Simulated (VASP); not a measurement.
## SbPd3: single point with LDA

The system is SbPd3.

```xyz
4
Lattice="-0.0252 3.0739 3.3443 3.1556 -0.0029 3.3219 3.1510 3.0469 0.0018" Properties=species:S:1:pos:R:3 pbc="T T T"
Sb    3.1420    3.0654    3.3254
Pd    4.6967    4.5636    4.9939
Pd    1.5838    1.5142    1.6704
Pd    3.1356    6.1074    3.3551
```

- Program: VASP 6.6.1
- Task: single point
- Functional: LDA
- Potentials or basis: VASP PAW LDA potentials, release 64 (Sb, Pd)
- Cutoff: 520 eV
- k mesh: 4 × 4 × 4
- Occupations: fermi-dirac, width 0.1 eV
- Spin: no spin polarisation

| Quantity | Value |
| --- | --- |
| Pressure | -5.5 GPa |
| Largest force | 0.165 eV/Å |
| Band gap on the k mesh | zero (an odd number of electrons rules out a gap without spin polarisation) |

Forces in eV/Å, atoms in the order of the input:
```
Sb  -0.015 -0.116  0.029
Pd   0.132  0.095  0.033
Pd  -0.046  0.047  0.012
Pd  -0.071 -0.026 -0.073
```

Stress tensor (GPa, compression positive):
```
-4.86  0.48  0.37
 0.48 -5.71 -0.55
 0.37 -0.55 -5.90
```

Levels at points of the mesh, in eV from the Fermi level:
```tsv
k point	band 14	band 15	band 16	band 17	band 18	band 19	band 20	band 21
(0.00, 0.00, 0.00)	-1.53	-1.30	-1.23	-0.05	1.88	2.38	2.55	5.23
(0.50, 0.00, 0.00)	-1.64	-1.48	-1.29	-1.05	1.46	2.34	2.61	4.14
(0.00, 0.50, 0.00)	-1.62	-1.50	-1.28	-1.03	1.35	2.24	2.62	4.02
(0.50, 0.50, 0.00)	-1.70	-1.49	-1.48	-1.26	-1.01	-0.93	2.58	4.46
(0.00, 0.00, 0.50)	-1.63	-1.52	-1.24	-1.05	1.39	2.29	2.58	4.03
(0.50, 0.00, 0.50)	-2.01	-1.74	-1.55	-1.21	-1.10	-0.56	2.04	3.66
(0.00, 0.50, 0.50)	-1.92	-1.72	-1.31	-1.19	-1.00	-0.91	2.24	4.02
(0.50, 0.50, 0.50)	-1.69	-1.50	-1.27	-1.10	1.41	2.28	2.52	4.06
```

Run time: 70 s on 1 thread of AMD EPYC 7R43 64-Core Processor (Zen 3), on a shared host, peak memory 0.17 GiB.

Caveat: the k points lie up to 0.43 Å⁻¹ apart, too coarse for converged energies and pressures of a metal; spin-orbit coupling is left out, which moves the levels of the heavy elements.
